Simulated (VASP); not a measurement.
Ti3Ge2:

```xyz
10
Lattice="5.7020 0.0000 0.0000 0.0000 5.7020 0.0000 0.0000 0.0000 5.7020" Properties=species:S:1:pos:R:3 pbc="T T T"
Ti    0.0000    2.8510    2.8510
Ti    0.0000    2.8510    0.0000
Ti    2.8510    0.0000    2.8510
Ti    0.0000    0.0000    2.8510
Ti    2.8510    0.0000    0.0000
Ti    2.8510    2.8510    0.0000
Ge    1.4255    1.4255    1.4255
Ge    1.4255    4.2765    4.2765
Ge    4.2765    4.2765    1.4255
Ge    4.2765    1.4255    4.2765
```

The cell was generated, and may not be a known phase.

- Program: VASP 6.6.1
- Task: relaxation of cell and atoms
- Functional: PBE
- Potentials or basis: VASP PAW PBE potentials, release 64 (Ti_sv, Ge_d)
- Cutoff: 500 eV
- k mesh: 4 × 4 × 4
- Occupations: gaussian, width 0.1 eV
- Spin: no spin polarisation

At the start: pressure 16.3 GPa; volume 18.54 Å³/atom.

Question: How do energy, volume and symmetry change on relaxing?

Answer: Over 3 steps the energy falls by 122.3 meV/atom and the volume is 21.28 Å³/atom (+14.8 %); space group Pn-3m (No. 224, to 0.1 Å) before and after.

The path:
| step | energy change (eV) | largest force (eV/Å) | pressure (GPa) | volume (Å³) |
| --- | --- | --- | --- | --- |
| 1 | 0.0000 | 0.0000 | 16.31 | 185.39 |
| 2 | -0.3453 | 0.0000 | -8.85 | 240.78 |
| 3 | -1.2227 | 0.0000 | -0.20 | 212.75 |

Final structure:
```xyz
10
Lattice="5.9698 0.0000 0.0000 0.0000 5.9698 0.0000 0.0000 0.0000 5.9698" Properties=species:S:1:pos:R:3 pbc="T T T"
Ti    0.0000    2.9849    2.9849
Ti    0.0000    2.9849    0.0000
Ti    2.9849    0.0000    2.9849
Ti    0.0000    0.0000    2.9849
Ti    2.9849    0.0000    0.0000
Ti    2.9849    2.9849    0.0000
Ge    1.4924    1.4924    1.4924
Ge    1.4924    4.4773    4.4773
Ge    4.4773    4.4773    1.4924
Ge    4.4773    1.4924    4.4773
```

Time and hardware: the PBE cell relaxation behind this (10 atoms in its input) took 14 min of wall time on one MPI rank of virtual AMD Turin. Command: `mpirun -np 1 vasp_std > vasp.out`. The host was shared with other jobs, which can slow a run.
